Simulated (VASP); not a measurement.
# MoS2 (P1) in VASP: electric field gradients with PBE

Aim: the electric field gradients of MoS2 with PBE.

Program: VASP 6.6.1. These are calculated values, not measurements. Logs are shortened: lines on timing, memory, paths and dates and some standing lists are left out, and cuts for length are marked.

### 1 The cell of the first run

The typed cell holds 3 atoms: a = 6.470 Å, b = 6.365 Å, c = 6.338 Å, α = 28.45°, β = 28.96°, γ = 28.53°.

### 2 Electric field gradients, PBE (equal xy, yz and zx shear strains of +3 %)

INCAR reads:

```
PREC = Accurate
ENCUT = 520
EDIFF = 1E-8
ISMEAR = -1
SIGMA = 0.05
LREAL = False
LASPH = True
NELM = 80
ALGO = Normal
ISIF = 2
LWAVE = False
LCHARG = False
GGA = PE
LEFG = True
NBANDS = 20
KPAR = 4
```

KPOINTS reads:

```
Automatic mesh
0
Gamma
  13 13 13
```

POSCAR reads:

```
MoS2
1.0
    1.6870465016      1.0286521120      6.1607487002
   -1.4759542120      0.9812071014      6.1133036895
    0.0644575603     -1.7343093634      6.0959376103
Mo S
1 2
Direct
    0.0000000000      0.0000000000      0.0000000000
    0.7484000000      0.7484000000      0.7484000000
    0.5849000000      0.5849000000      0.5849000000
```

Potentials or basis: VASP PAW PBE potentials, release 64 (Mo_sv, S).

Launch:

```
cat potpaw_PBE.64/Mo_sv/POTCAR potpaw_PBE.64/S/POTCAR > POTCAR
mpirun -np 4 vasp_std > vasp.out
```

OUTCAR:

```text
PREC = Accurate
   ENCUT = 520
   EDIFF = 1E-8
   ISMEAR = -1
   LREAL = False
   LASPH = True
   NELM = 80
   ISIF = 2
   GGA = PE

 ion  position               nearest neighbor table
   1  0.000  0.000  0.000-   2 2.33   2 2.33   3 2.34   3 2.36   3 2.40   2 2.43
   2  0.748  0.748  0.748-   1 2.33   1 2.33   1 2.43
   3  0.585  0.585  0.585-   1 2.34   1 2.36   1 2.40

  LATTYP: Found a triclinic cell.
 ALAT       =     3.1220505569
 B/A-ratio  =     1.0133443553
 C/A-ratio  =     2.0301314958
 COS(alpha) =     0.0204874129
 COS(beta)  =     0.2376668290
 COS(gamma) =     0.4801591940

  Lattice vectors:

 A1 = (   1.5404117723,  -2.7155164648,  -0.0173660792)
 A2 = (   3.1630007136,   0.0474450106,   0.0474450107)
 A3 = (   0.0644575603,  -1.7343093634,   6.0959376103)

Analysis of symmetry for initial positions (statically):
=====================================================================
 Subroutine PRICEL returns:
 Original cell was already a primitive cell.

 Routine SETGRP: Setting up the symmetry group for a
 triclinic supercell.

 Subroutine GETGRP returns: Found  1 space group operations
 (whereof  1 operations were pure point group operations)
 out of a pool of  2 trial point group operations.

The static configuration has the point symmetry C_1 .

Analysis of symmetry for dynamics (positions and initial velocities):
=====================================================================
 Subroutine PRICEL returns:
 Original cell was already a primitive cell.

 Routine SETGRP: Setting up the symmetry group for a
 triclinic supercell.

 Subroutine GETGRP returns: Found  1 space group operations
 (whereof  1 operations were pure point group operations)
 out of a pool of  2 trial point group operations.

The dynamic configuration has the point symmetry C_1 .

 Subroutine INISYM returns: Found  1 space group operations
 (whereof  1 operations are pure point group operations),
 and found     1 'primitive' translations

----------------------------------------------------------------------------------------
[... 130 lines left out ...]
   NGX = 25   NGY = 23   NGZ = 23

 number of electron      26.0000001 magnetization

 Free energy of the ion-electron system (eV)
  ---------------------------------------------------
  ext. energy  EPLUGINS =         0.00000000
  ---------------------------------------------------
  free energy    TOTEN  =       -21.66295514 eV

  energy without entropy =      -21.66294855  energy(sigma->0) =      -21.66295184

 E-fermi :   8.1221     XC(G=0): -10.7988

 val. band max:        7.8224714874   @ k =   0.4615   0.4615   0.4615
 cond. band min:       8.5454723076   @ k =  -0.3077   0.0000   0.3077
 fundamental gap:      0.7230008202
 Fermi energy:         8.1220955258

 k-point     1 :       0.0000    0.0000    0.0000
  band No.  band energies     occupation
      1     -53.8623      2.00000
      2     -28.0424      2.00000
      3     -27.8478      2.00000
      4     -27.8019      2.00000
      5      -7.5376      2.00000
      6      -5.6986      2.00000
[... 541 lines left out ...]
     19      16.4278      0.00000
     20      16.7159      0.00000

 [... further k-points ...]

------------------------ aborting loop because EDIFF is reached ----------------------------------------

  FORCE on cell =-STRESS in cart. coord.  units (eV):
  Direction    XX          YY          ZZ          XY          YZ          ZX
  --------------------------------------------------------------------------------------
  -------------------------------------------------------------------------------------
  Total        2.3835334      2.4459185      4.6889903     -0.8712865     -1.4893541     -1.5027113
  in kB       72.0286477     73.9138807    141.6978806    -26.3296438    -45.0071981    -45.4108442
  external PRESSURE =      95.8801363 kB  Pullay stress =       0.0000000 kB

 VOLUME and BASIS-vectors are now :
 -----------------------------------------------------------------------------
  energy-cutoff  :      520.00
  volume of cell :       53.02
      direct lattice vectors                 reciprocal lattice vectors
     1.687046502  1.028652112  6.160748700     0.312792148  0.177134252  0.047087715
    -1.475954212  0.981207101  6.113303690    -0.319799266  0.186482894  0.056436357
     0.064457560 -1.734309363  6.095937610     0.004592602 -0.366031662  0.059858197

 POSITION                                       TOTAL-FORCE (eV/Angst)
 -----------------------------------------------------------------------------------
      0.00000      0.00000      0.00000         0.209222     -0.013759     -0.074021
      0.20622      0.20622     13.74810        -0.581168     -0.470718      1.362248
      0.16117      0.16117     10.74461         0.371946      0.484477     -1.288227
 -----------------------------------------------------------------------------------
    total drift:                               -0.000070      0.000027      0.000033

  FREE ENERGIE OF THE ION-ELECTRON SYSTEM (eV)
  ---------------------------------------------------
  free  energy   TOTEN  =       -21.6629551374 eV

  energy  without entropy=      -21.6629485451  energy(sigma->0) =      -21.66295184

 Electric field gradients (V/A^2)
---------------------------------------------------------------------
 ion       V_xx      V_yy      V_zz      V_xy      V_xz      V_yz
---------------------------------------------------------------------
   1      46.745    45.863   -92.608    15.230    27.020    26.893
   2      34.448    28.648   -63.096     3.594     8.411     6.574
   3      27.431    33.963   -61.393    -2.574     4.755     6.711
---------------------------------------------------------------------

 Electric field gradients after diagonalization (V/A^2)
 (convention: |V_zz| > |V_xx| > |V_yy|)
----------------------------------------------------------------------
 ion       V_xx      V_yy      V_zz     asymmetry (V_yy - V_xx)/ V_zz
----------------------------------------------------------------------
   1      70.452    31.069  -101.521       0.388
   2      37.254    26.982   -64.236       0.160
   3      35.106    27.029   -62.134       0.130
----------------------------------------------------------------------

           NMR quadrupolar parameters

 Cq : quadrupolar parameter    Cq=e*Q*V_zz/h
 eta: asymmetry parameters     (V_yy - V_xx)/ V_zz
 Q  : nuclear electric quadrupole moment in mb (millibarn)
----------------------------------------------------------------------
 ion       Cq(MHz)       eta       Q (mb)
----------------------------------------------------------------------
   1      -0.245       0.388       1.000
   2      -0.155       0.160       1.000
   3      -0.150       0.130       1.000
----------------------------------------------------------------------
```

OSZICAR:

```text
N       E                     dE             d eps       ncg     rms          rms(c)
DAV:   1     0.184288801547E+03    0.18429E+03   -0.13516E+04 44088   0.123E+03
DAV:   2    -0.156546824826E+02   -0.19994E+03   -0.19446E+03 53128   0.317E+02
DAV:   3    -0.229914914208E+02   -0.73368E+01   -0.72702E+01 54916   0.571E+01
DAV:   4    -0.230747897504E+02   -0.83298E-01   -0.83253E-01 53892   0.645E+00
DAV:   5    -0.230760927986E+02   -0.13030E-02   -0.13030E-02 55748   0.784E-01    0.268E+01
DAV:   6    -0.219635394485E+02    0.11126E+01   -0.94106E+00 46896   0.191E+01    0.949E+00
DAV:   7    -0.217522900517E+02    0.21125E+00   -0.31014E+00 45040   0.106E+01    0.645E+00
DAV:   8    -0.216626851148E+02    0.89605E-01   -0.46979E-01 49840   0.431E+00    0.175E+00
DAV:   9    -0.216638327928E+02   -0.11477E-02   -0.17679E-02 51436   0.859E-01    0.619E-01
DAV:  10    -0.216629229729E+02    0.90982E-03   -0.66058E-03 49556   0.539E-01    0.102E-01
DAV:  11    -0.216629658551E+02   -0.42882E-04   -0.66186E-04 51460   0.181E-01    0.898E-02
DAV:  12    -0.216629414806E+02    0.24375E-04   -0.78500E-05 50476   0.541E-02    0.219E-02
DAV:  13    -0.216629550115E+02   -0.13531E-04   -0.17752E-05 46996   0.251E-02    0.680E-03
DAV:  14    -0.216629550670E+02   -0.55576E-07   -0.93642E-07 59396   0.581E-03    0.294E-03
DAV:  15    -0.216629551416E+02   -0.74518E-07   -0.15531E-07 48504   0.227E-03    0.210E-03
DAV:  16    -0.216629551374E+02    0.41746E-08   -0.32568E-08 53028   0.121E-03
   1 F= -.21662955E+02 E0= -.21662952E+02  d E =-.659229E-05
```

stdout:

```text
POSCAR found type information on POSCAR MoS
 POSCAR found :  2 types and       3 ions
 scaLAPACK will be used
 LDA part: xc-table for (Slater+PW92), standard interpolation
 POSCAR, INCAR and KPOINTS ok, starting setup
 FFT: planning ... GRIDC
 FFT: planning ... GRID_SOFT
 FFT: planning ... GRID
 WAVECAR not read
 entering main loop
ion   1
     0.0000532    -0.8285350    -0.5359169    -0.9520716    -0.5444603    -0.0238318
     0.0000733    -0.8285350    -0.5359169    -0.9520715    -0.5444603    -0.0238318
     0.0001009    -0.8285350    -0.5359169    -0.9520715    -0.5444603    -0.0238318
     0.0001390    -0.8285350    -0.5359169    -0.9520714    -0.5444603    -0.0238318

     0.0000532   -14.1605733   -24.9986651    73.8158815   -25.1173349    -0.4065214
     0.0000733   -14.1603247   -24.9978972    73.8132846   -25.1165669    -0.4065136
     0.0001009   -14.1599358   -24.9966851    73.8092092   -25.1153547    -0.4065013
     0.0001390   -14.1593311   -24.9947821    73.8028509   -25.1134519    -0.4064820
[... 12 lines left out ...]
ion   3
     0.0000369     0.2280882    -0.4921481     3.5916440    -0.3005680     0.2793642
     0.0000508     0.2280882    -0.4921481     3.5916440    -0.3005680     0.2793642
     0.0000700     0.2280882    -0.4921481     3.5916440    -0.3005680     0.2793642
     0.0000964     0.2280882    -0.4921480     3.5916440    -0.3005680     0.2793642

     0.0000369     2.3259507    -6.2725258    49.5230375    -4.4376150     3.0424786
     0.0000508     2.3259468    -6.2725152    49.5229526    -4.4376074     3.0424735
     0.0000700     2.3259405    -6.2724974    49.5228114    -4.4375946     3.0424651
     0.0000964     2.3259301    -6.2724682    49.5225786    -4.4375736     3.0424513
```

Run time: 30 min. Hardware: 4 MPI ranks of Oxide Virtual Turin-like, shared host; peak memory 1.1 GiB.

Results:

- Free energy: -21.6630 eV
- Pressure: 9.6 GPa
- Largest force: 1.554 eV/Å
- Band gap on the k mesh: 0.72 eV (least direct gap 1.73 eV)
- Largest electric field gradient by atom: Mo -101.5; S -64.2, -62.1 V/Å²

Forces in eV/Å, atoms in the order of the input:
```
Mo   0.209 -0.014 -0.074
S   -0.581 -0.471  1.362
S    0.372  0.484 -1.288
```

Electric field gradients, principal values (V/Å²):
```tsv
atom	least	middle	greatest (by size)
1 Mo	31.069	70.452	-101.521
2 S	26.982	37.254	-64.236
3 S	27.029	35.106	-62.134
```

Caveat: the cell differs from its parent crystal (equal xy, yz and zx shear strains of +3 %); the stress differs along the axes, from 7 to 14 GPa; without QUAD_EFG the Cq values of the log hold for a quadrupole moment of 1 mb, not for the nuclei; forces of over 1 eV/Å act on the atoms, so gaps and moduli don't describe the material at rest.
